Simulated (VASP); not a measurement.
# Sn (Fd-3m) in VASP: a series of runs

The runs below take Sn through single point, with PBE.

All numbers are computed with VASP 6.6.1; they aren't measurements. Logs are shortened: lines on timing, memory, paths and dates and some standing lists are left out, and cuts for length are marked.

### 1 The cell of the first run

It takes space group Fd-3m (No. 227, cubic). The conventional cell has a = 6.467 Å, b = 6.467 Å, c = 6.467 Å, α = 90.00°, β = 90.00°, γ = 90.00°. Within 3.7 Å of Sn (site symmetry -43m) lie 4 Sn at 2.80 Å.

This isn't the form of Sn at room conditions, which is tetragonal (white tin).

### 2 Single point, PBE

INCAR

```
PREC = Accurate
ENCUT = 500
EDIFF = 1E-6
ISMEAR = 0
SIGMA = 0.1
LREAL = F
LASPH = T
NELM = 120
ALGO = Normal
ISIF = 2
LWAVE = F
LCHARG = T
GGA = PE
LELF = T
LVHAR = T
NBANDS = 21
GGA_COMPAT = F
```

KPOINTS

```
regular mesh
0
Gamma
  10 10 10
```

POSCAR

```
Sn
1.0
    0.0000000000      3.2333428000      3.2333428000
    3.2333428000      0.0000000000      3.2333428000
    3.2333428000      3.2333428000      0.0000000000
Sn
2
Direct
    0.0000000000      0.0000000000      0.0000000000
    0.2500000000      0.2500000000      0.2500000000
```

Potentials or basis: VASP PAW PBE potentials, release 64 (Sn_d).

Started as:

```console
> cat potpaw_PBE.64/Sn_d/POTCAR > POTCAR
> mpirun -np 1 vasp_std > vasp.out
```

OUTCAR:

```text
PREC = Accurate
   ENCUT = 500
   EDIFF = 1E-6
   ISMEAR = 0
   LREAL = F
   LASPH = T
   NELM = 120
   ISIF = 2
   GGA = PE

 ion  position               nearest neighbor table
   1  0.000  0.000  0.000-   2 2.80   2 2.80   2 2.80   2 2.80
   2  0.250  0.250  0.250-   1 2.80   1 2.80   1 2.80   1 2.80

  LATTYP: Found a face centered cubic cell.
 ALAT       =     6.4666856000

  Lattice vectors:

 A1 = (   0.0000000000,   3.2333428000,   3.2333428000)
 A2 = (   3.2333428000,   0.0000000000,   3.2333428000)
 A3 = (   3.2333428000,   3.2333428000,   0.0000000000)

Analysis of symmetry for initial positions (statically):
=====================================================================
 Subroutine PRICEL returns:
 Original cell was already a primitive cell.

 Routine SETGRP: Setting up the symmetry group for a
 face centered cubic supercell.

 Subroutine GETGRP returns: Found 48 space group operations
 (whereof 24 operations were pure point group operations)
 out of a pool of 48 trial point group operations.

The static configuration has the point symmetry T_d .
 The point group associated with its full space group is O_h .

Analysis of symmetry for dynamics (positions and initial velocities):
=====================================================================
 Subroutine PRICEL returns:
 Original cell was already a primitive cell.

 Routine SETGRP: Setting up the symmetry group for a
 face centered cubic supercell.

 Subroutine GETGRP returns: Found 48 space group operations
 (whereof 24 operations were pure point group operations)
 out of a pool of 48 trial point group operations.

The dynamic configuration has the point symmetry T_d .
 The point group associated with its full space group is O_h .

 Subroutine INISYM returns: Found 48 space group operations
 (whereof 24 operations are pure point group operations),
 and found     1 'primitive' translations

----------------------------------------------------------------------------------------

                                     Primitive cell

  volume of cell :      67.6060

  direct lattice vectors                    reciprocal lattice vectors
     0.000000000  3.233342800  3.233342800    -0.154638723  0.154638723  0.154638723
     3.233342800  0.000000000  3.233342800     0.154638723 -0.154638723  0.154638723
     3.233342800  3.233342800  0.000000000     0.154638723  0.154638723 -0.154638723

  length of vectors
     4.572637240  4.572637240  4.572637240     0.267842124  0.267842124  0.267842124

  position of ions in fractional coordinates (direct lattice)
     0.000000000  0.000000000  0.000000000
     0.250000000  0.250000000  0.250000000

  ion indices of the primitive-cell ions
   primitive index   ion index
                 1           1
                 2           2

----------------------------------------------------------------------------------------

 KPOINTS: regular mesh

Automatic generation of k-mesh.
 Grid dimensions read from file:
 generate k-points for:   10   10   10

 Generating k-lattice:

  Cartesian coordinates                     Fractional coordinates (reciprocal lattice)
    -0.015463872  0.015463872  0.015463872     0.100000000  0.000000000  0.000000000
     0.015463872 -0.015463872  0.015463872     0.000000000  0.100000000  0.000000000
     0.015463872  0.015463872 -0.015463872     0.000000000  0.000000000  0.100000000

  Length of vectors
     0.026784212  0.026784212  0.026784212

  Shift w.r.t. Gamma in fractional coordinates (k-lattice)
     0.000000000  0.000000000  0.000000000

 Subroutine IBZKPT returns following result:
 ===========================================

 Found     47 irreducible k-points:

 Following reciprocal coordinates:
            Coordinates               Weight
  0.000000  0.000000  0.000000      1.000000
  0.100000  0.000000  0.000000      8.000000
  0.200000  0.000000  0.000000      8.000000
  0.300000  0.000000  0.000000      8.000000
  0.400000  0.000000  0.000000      8.000000
  0.500000  0.000000  0.000000      4.000000
[... 16 lines left out ...]
  0.300000  0.300000  0.000000      6.000000
  0.400000  0.300000  0.000000     24.000000
 [... further k-points ...]
   k-points           NKPTS =     47   k-points in BZ     NKDIM =     47   number of bands    NBANDS=     21
   number of dos      NEDOS =    301   number of ions     NIONS =      2
   total plane-waves  NPLWV =  46656
   dimension x,y,z NGX =    36 NGY =   36 NGZ =   36
   dimension x,y,z NGXF=    72 NGYF=   72 NGZF=   72
   ions per type =               2
   NGX,Y,Z   is equivalent  to a cutoff of  13.09, 13.09, 13.09 a.u.
   NGXF,Y,Z  is equivalent  to a cutoff of  26.18, 26.18, 26.18 a.u.
 SYSTEM =  unknown system
   PREC   = accura    normal or accurate (medium, high low for compatibility)
   ISTART =      0    job   : 0-new  1-cont  2-samecut
   ICHARG =      2    charge: 1-file 2-atom 10-const
   ISPIN  =      1    spin polarized calculation?
   LNONCOLLINEAR =      F non collinear calculations
   LSORBIT =      F    spin-orbit coupling
   LASPH  =      T    aspherical Exc in radial PAW
   ENCUT  =  500.0 eV  36.75 Ry    6.06 a.u.   8.34  8.34  8.34*2*pi/ulx,y,z
   NELM   =    120;   NELMIN=  2; NELMDL= -5     # of ELM steps
   EDIFF  = 0.1E-05   stopping-criterion for ELM
   LREAL  =      F    real-space projection
   EDIFFG = 0.1E-04   stopping-criterion for IOM
   NSW    =      0    number of steps for IOM
   IBRION =     -1    ionic relax: 0-MD 1-quasi-New 2-CG
   NFREE  =      0    steps in history (QN), initial steepest desc. (CG)
   ISIF   =      2    stress and relaxation
   ISYM   =      2    0-nonsym 1-usesym 2-fastsym
   POTIM  = 0.5000    time-step for ionic-motion
   TEBEG  =    0.0;   TEEND  =   0.0 temperature during run
   PSTRESS=    0.0 pullay stress
   NELECT =      28.0000    total number of electrons
   NUPDOWN=      -1.0000    fix difference up-down
   EMIN   =  10.00;   EMAX   =-10.00  energy-range for DOS
   EFERMI =   0.00;   METHOD = LEGACY
   ISMEAR =     0;   SIGMA  =   0.10  broadening in eV -4-tet -1-fermi 0-gaus
   EFERMI_NEDOS =   21; number of points for ismear=-14 and -15
   IALGO  =     38    algorithm
   IMIX   =      4    mixing-type and parameters
     AMIX     =   0.40;   BMIX     =  1.00
     AMIX_MAG =   1.60;   BMIX_MAG =  1.00
  volume/ion in A,a.u.               =      33.80       228.11
  Fermi-wavevector in a.u.,A,eV,Ry     =   1.220298  2.306028 20.260793  1.489126
  Thomas-Fermi vector in A             =   2.355520
   LORBIT       =      0    0 simple, 1 ext, 2 COOP (PROOUT), +10 PAW based schemes
   GGA     = PE    functional components
   LHFCALC =     F    Hartree Fock is set to
   AEXX    =    0.0000 exact exchange contribution
   IVDW    =     0    specifies the selected vdW correction
   LEPSILON=     F    determine dielectric tensor
   LRPA    =     F    only Hartree local field effects (RPA)
 non-spin polarized calculation
 Gauss-broadening in eV      SIGMA  =   0.10
  energy-cutoff  :      500.00
  volume of cell :       67.61
 maximum number of plane-waves:      1759
 NGX is ok and might be reduce to    36

 number of electron      28.0000008 magnetization

 Free energy of the ion-electron system (eV)
  ---------------------------------------------------
  ext. energy  EPLUGINS =         0.00000000
  ---------------------------------------------------
  free energy    TOTEN  =        -7.62520524 eV

  energy without entropy =       -7.62428750  energy(sigma->0) =       -7.62474637

 E-fermi :   5.7568     XC(G=0):  -8.9219

 val. band max:        5.6426213491   @ k =   0.1000   0.0000   0.0000
 cond. band min:       5.7696006240   @ k =   0.5000   0.0000   0.0000
 fundamental gap:      0.1269792749
 Fermi energy:         5.7568382905

 k-point     1 :       0.0000    0.0000    0.0000
  band No.  band energies     occupation
      1     -15.9508      2.00000
      2     -15.9508      2.00000
      3     -15.9508      2.00000
      4     -15.8897      2.00000
      5     -15.8897      2.00000
      6     -15.5720      2.00000
[... 13 lines left out ...]
     20      13.7417      0.00000
     21      13.7417      0.00000

 k-point     2 :       0.1000    0.0000    0.0000
  band No.  band energies     occupation
      1     -15.9586      2.00000
      2     -15.9586      2.00000
      3     -15.9483      2.00000
      4     -15.8789      2.00000
      5     -15.8789      2.00000
      6     -15.5890      2.00000
[... 13 lines left out ...]
     20      13.0087      0.00000
     21      13.0087      0.00000

 k-point     3 :       0.2000    0.0000    0.0000
  band No.  band energies     occupation
      1     -15.9717      2.00000
      2     -15.9717      2.00000
      3     -15.9417      2.00000
      4     -15.8584      2.00000
      5     -15.8584      2.00000
      6     -15.6085      2.00000
[... 13 lines left out ...]
     20      12.6039      0.00000
     21      12.6039      0.00000

 k-point     4 :       0.3000    0.0000    0.0000
  band No.  band energies     occupation
      1     -15.9814      2.00000
      2     -15.9814      2.00000
      3     -15.9332      2.00000
      4     -15.8407      2.00000
      5     -15.8407      2.00000
      6     -15.6230      2.00000
[... 13 lines left out ...]
     20      12.8648      0.00000
     21      12.8648      0.00000

 k-point     5 :       0.4000    0.0000    0.0000
  band No.  band energies     occupation
      1     -15.9865      2.00000
      2     -15.9865      2.00000
      3     -15.9262      2.00000
      4     -15.8305      2.00000
      5     -15.8305      2.00000
      6     -15.6305      2.00000
[... 13 lines left out ...]
     20      13.7432      0.00000
     21      13.7432      0.00000
[... 382 lines left out ...]
     20      13.3186      0.00000
     21      14.7337      0.00000

 k-point    22 :      -0.2000    0.2000    0.0000
  band No.  band energies     occupation
      1     -15.9946      2.00000
      2     -15.9931      2.00000
      3     -15.9098      2.00000
      4     -15.8420      2.00000
      5     -15.8100      2.00000
      6     -15.6585      2.00000
[... 13 lines left out ...]
     20      13.5883      0.00000
     21      14.1291      0.00000

 k-point    23 :       0.3000    0.3000    0.0000
  band No.  band energies     occupation
      1     -15.9870      2.00000
      2     -15.9870      2.00000
      3     -15.9451      2.00000
      4     -15.8207      2.00000
      5     -15.7608      2.00000
      6     -15.7383      2.00000
[... 13 lines left out ...]
     20      14.6610      0.00000
     21      14.7468      0.00000

 k-point    24 :       0.4000    0.3000    0.0000
  band No.  band energies     occupation
      1     -16.0014      2.00000
      2     -15.9941      2.00000
      3     -15.9210      2.00000
      4     -15.7986      2.00000
      5     -15.7648      2.00000
      6     -15.7352      2.00000
[... 13 lines left out ...]
     20      15.1118      0.00000
     21      15.2224      0.00000

 [... further k-points ...]

------------------------ aborting loop because EDIFF is reached ----------------------------------------

  FORCE on cell =-STRESS in cart. coord.  units (eV):
  Direction    XX          YY          ZZ          XY          YZ          ZX
  --------------------------------------------------------------------------------------
  -------------------------------------------------------------------------------------
  Total        1.5767933      1.5767933      1.5767933      0.0000000     -0.0000000     -0.0000000
  in kB       37.3680206     37.3680206     37.3680206      0.0000000     -0.0000000     -0.0000000
  external PRESSURE =      37.3680206 kB  Pullay stress =       0.0000000 kB

 VOLUME and BASIS-vectors are now :
 -----------------------------------------------------------------------------
  energy-cutoff  :      500.00
  volume of cell :       67.61
      direct lattice vectors                 reciprocal lattice vectors
     0.000000000  3.233342800  3.233342800    -0.154638723  0.154638723  0.154638723
     3.233342800  0.000000000  3.233342800     0.154638723 -0.154638723  0.154638723
     3.233342800  3.233342800  0.000000000     0.154638723  0.154638723 -0.154638723

 POSITION                                       TOTAL-FORCE (eV/Angst)
 -----------------------------------------------------------------------------------
      0.00000      0.00000      0.00000         0.000000     -0.000000      0.000000
      1.61667      1.61667      1.61667        -0.000000      0.000000     -0.000000
 -----------------------------------------------------------------------------------
    total drift:                                0.000000      0.000000      0.000000

  FREE ENERGIE OF THE ION-ELECTRON SYSTEM (eV)
  ---------------------------------------------------
  free  energy   TOTEN  =        -7.6252052406 eV

  energy  without entropy=       -7.6242874951  energy(sigma->0) =       -7.62474637
```

It took 72 s on 1 thread of Intel Xeon 8481C, shared host; peak memory 0.22 GiB.

What came out:

* Free energy: -7.6252 eV
* Pressure: 3.7 GPa
* Band gap on the k mesh: zero (bands 14 and 15 overlap by 0.07 eV)

Levels at points of the mesh, in eV from the Fermi level:
```
           k point  band 10  band 11  band 12  band 13  band 14  band 15  band 16  band 17  band 18  band 19
(0.00, 0.00, 0.00)   -21.32   -10.68    -0.56     0.08     0.08     0.08     2.16     2.16     2.16     5.03
(0.50, 0.00, 0.00)   -21.27    -9.03    -6.34    -1.14    -1.14     0.01     3.24     3.24     5.64     8.56
(0.50, 0.50, 0.00)   -21.25    -7.55    -7.55    -2.50    -2.50     0.81     0.81     7.79     7.79     9.39
```

Caveat: the cell stands under pressure; spin-orbit coupling is left out, which moves the levels of the heavy elements.

### 3 Single point, PBE

INCAR

```
SYSTEM = Sn
PREC     = Accurate       ! precision mode
ENCUT    = 500            ! plane-wave cutoff, eV
EDIFF    = 1E-6           ! SCF threshold, eV
ISMEAR   = 0              ! smearing method
SIGMA    = 0.1            ! smearing width, eV
LREAL    = .False.        ! projectors in reciprocal space
LASPH    = .True.         ! aspherical terms in the spheres
NELM     = 120            ! most SCF steps
ALGO     = Normal         ! electronic algorithm
ISIF     = 2              ! what is computed and relaxed
LWAVE    = .False.        ! write WAVECAR
LCHARG   = .False.        ! write CHGCAR
GGA      = PE             ! functional
NBANDS   = 21             ! bands
GGA_COMPAT= .False.
```

KPOINTS

```
regular mesh
0
Gamma
  16 16 16
  0 0 0
```

POSCAR is that of step 2.

Potentials or basis: VASP PAW PBE potentials, release 64 (Sn_d).

Started as:

```console
> cat potpaw_PBE.64/Sn_d/POTCAR > POTCAR
> mpirun -np 1 vasp_std > vasp.out
```

Run time: 2.3 min. Hardware: 1 thread of Intel Xeon 8481C, shared host; peak memory 0.3 GiB.

The run converged. Its results:

```
Free energy            : -7.6280 eV
Pressure               : 3.7 GPa
Band gap on the k mesh : zero (bands 14 and 15 overlap by 0.07 eV)
```

Levels at points of the mesh, in eV from the Fermi level:
| k point | band 11 | band 12 | band 13 | band 14 | band 15 | band 16 | band 17 | band 18 |
| --- | --- | --- | --- | --- | --- | --- | --- | --- |
| (0.00, 0.00, 0.00) | -10.72 | -0.61 | 0.04 | 0.04 | 0.04 | 2.11 | 2.11 | 2.11 |
| (0.50, 0.00, 0.00) | -9.08 | -6.38 | -1.18 | -1.18 | -0.03 | 3.19 | 3.19 | 5.59 |
| (0.50, 0.50, 0.00) | -7.59 | -7.59 | -2.54 | -2.54 | 0.76 | 0.76 | 7.75 | 7.75 |

Caveat: the cell stands under pressure; spin-orbit coupling is left out, which moves the levels of the heavy elements.

The gap in the log of VASP goes by the Fermi energy; the results here count the filled bands.